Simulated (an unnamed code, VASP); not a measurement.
**Li2O in VASP and in the unnamed code**

```
Li O
1.0
     0.00000    2.26539    2.26539
     2.26539    0.00000    2.26539
     2.26539    2.26539    0.00000
Li O
2 1
Direct
  0.26042 0.23958 0.23958
  0.76042 0.73958 0.73958
  0.99096 0.00904 0.00904
```

Change from the starting cell: mode 4 frozen in at -0.047 Å, equal normal strain along x, y and z +0.0083.

Alike in both runs: task single point; functional LDA; k mesh 10 × 10 × 10; occupations gaussian, width 0.05 eV; no spin polarisation.

```csv
,VASP,unnamed code
version,VASP 6.6.1,unnamed code
potentials or method,"VASP PAW LDA potentials, release 64 (Li_sv, O), cutoff 750 eV","scalar-relativistic, plane waves, PAW"
valence electrons in the cell,12,12
```

The unnamed code gave:

```
gap on the k mesh at the Fermi level (eV)                     : 4.89
least direct gap on the mesh (eV)                             : 5.66
pressure (GPa)                                                : -1.7
traceless stress, the component that is largest in VASP (GPa) : -0.26
rms of the force components (eV/Å)                            : 0.205
```

Problem. What did VASP give for the same quantities?

Solution. gap on the k mesh at the Fermi level (eV): 4.88; least direct gap on the mesh (eV): 5.67; pressure (GPa): -2.0; traceless stress, the component that is largest in VASP (GPa): -0.27; rms of the force components (eV/Å): 0.208.

LDA's correlation is that of Perdew and Zunger in VASP and of Perdew and Wang (1992) in the unnamed code. Atom by atom the forces differ by 0.003 eV/Å (rms over components).

How long it took:

- unnamed code: 4.6 s of wall time on 1 thread of an Arm Neoverse N1, started by `dft run input.yaml --threads 1 --pin off --max-ram 2048MiB --backend cpu --events-out ev --progress --plain --runs-dir out`.

Each run was timed once on a host shared with other jobs, which can slow it. A run may also have computed things that aren't shown. The unnamed code was a development build.
